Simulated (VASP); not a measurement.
Input of a VASP 6.6.1 run:

File INCAR:

```
PREC     = Accurate       # precision mode
ENCUT    = 500            # plane-wave cutoff, eV
EDIFF    = 1E-6           # SCF threshold, eV
ISMEAR   = 0              # smearing method
SIGMA    = 0.05           # smearing width, eV
LREAL    = F              # projectors in reciprocal space
LASPH    = T              # aspherical terms in the spheres
NELM     = 200            # most SCF steps
ALGO     = Normal         # electronic algorithm
ISIF     = 2              # what is computed and relaxed
LWAVE    = F              # write WAVECAR
LCHARG   = T              # write CHGCAR
GGA      = PS             # functional
LELF     = T              # ELF
LVHAR    = T            
NBANDS   = 15             # bands
GGA_COMPAT= F            
LMAXMIX  = 6              # l up to which the mixer works
```

Contents of KPOINTS:

```
Automatic mesh
0
Gamma
  4 4 4
```

The input POSCAR:

```
AcAs
1.0
    0.0000000000      3.6669771007      3.6669771007
    3.6669771007      0.0000000000      3.6669771007
    3.6669771007      3.6669771007      0.0000000000
Ac As
1 1
Direct
    0.0000000000      0.0000000000      0.0000000000
    0.2500000000      0.2500000000      0.2500000000
```

Potentials or basis: VASP PAW PBE potentials, release 64 (Ac, As).

Command:

```console
$ cat potpaw_PBE.64/Ac/POTCAR potpaw_PBE.64/As/POTCAR > POTCAR
$ mpirun -np 1 vasp_std > vasp.out
```

Question: Estimate the pressure.

Answer: -4.7 GPa.

Question: What does it give for the band gap on the k mesh?

Answer: 0.90 eV (least direct gap 1.46 eV).

Caveat: the cell stands under tension; the PAW data sets were made with another functional, which shifts forces and pressure a little; spin-orbit coupling is left out, which moves the levels of the heavy elements. A k mesh can miss the band edges.

Time and hardware: the PBEsol single point behind this (2 atoms in its input) took 11 s on one MPI rank of Intel Xeon 6975P-C (Granite Rapids). The host was shared with other jobs, which can slow a run.
